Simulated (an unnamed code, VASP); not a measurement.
## Two plane-wave programs on GaP

File INCAR:

```
SYSTEM = GaP
PREC = Accurate
ENCUT = 500
EDIFF = 1E-6
ISMEAR = 0
SIGMA = 0.05
LREAL = .False.
LASPH = .True.
NELM = 200
ALGO = Normal
ISIF = 2
LWAVE = .False.
LCHARG = .False.
ISPIN = 2
MAGMOM = 0 0
LORBIT = 11
GGA = PE
NBANDS = 20
GGA_COMPAT = .False.
```

KPOINTS

```
regular mesh
0
Gamma
  10 10 10
  0 0 0
```

Contents of POSCAR:

```
GaP
1.0
    0.0000000000      2.7527919388      2.7527919388
    2.7527919388      0.0000000000      2.7527919388
    2.7527919388      2.7527919388      0.0000000000
Ga P
1 1
Direct
    0.0000000000      0.0000000000      0.0000000000
    0.7500000000      0.7500000000      0.7500000000
```

Input for the unnamed code:

```yaml
crystal:
  lattice:
    - [0.0, 2.7527919388, 2.7527919388]
    - [2.7527919388, 0.0, 2.7527919388]
    - [2.7527919388, 2.7527919388, 0.0]
  atoms:
    - { symbol: Ga, position: [0.0, 0.0, 0.0] }
    - { symbol: P, position: [0.75, 0.75, 0.75] }
kpoints:
  mp_grid: { grid: [10, 10, 10] }
hamiltonian:
  xc: pbe
  pseudopotentials: { kind: paw, paw: { folder: soft_1 } }
scf:
  occupations: { method: gaussian, width: 0.05 }
  eigensolver: { kind: davidson }
  mixing: { algorithm: broyden, beta: 0.7, ndim: 8 }
output:
  forces: true
  eigenvalues: true
  stress: true
magnetization:
  spin_polarized: true
```

Alike in both runs: task single point; functional PBE; k mesh 10 × 10 × 10; occupations gaussian, width 0.05 eV; collinear spin.

|  | VASP | unnamed code |
| --- | --- | --- |
| version | VASP 6.6.1 | unnamed code |
| potentials or method | VASP PAW PBE potentials, release 64 (Ga_d, P) | scalar-relativistic, plane waves, PAW |
| plane-wave cutoff (eV) | 500 | 420 |
| valence electrons in the cell | 18 | 18 |

The unnamed code gave:

| Item | Value |
| --- | --- |
| gap on the k mesh at the Fermi level (eV) | 1.58 |
| pressure (GPa) | 0.0 |

Q: Estimate VASP's values.

A: gap on the k mesh at the Fermi level (eV): 1.58; pressure (GPa): -0.1.

The unnamed code's warnings: no starting moments, stability check not made.

Time and hardware:

- unnamed code: 9.4 s of wall time on 1 thread of an Arm Neoverse N1, started by `dft run input.yaml --threads 1 --pin off --max-ram 2048MiB --backend cpu --events-out ev --progress --plain --runs-dir out`.

Each time is that of a single run on a host shared with other jobs, which can slow it. A run may also have computed things that aren't shown. The unnamed code was a development build.
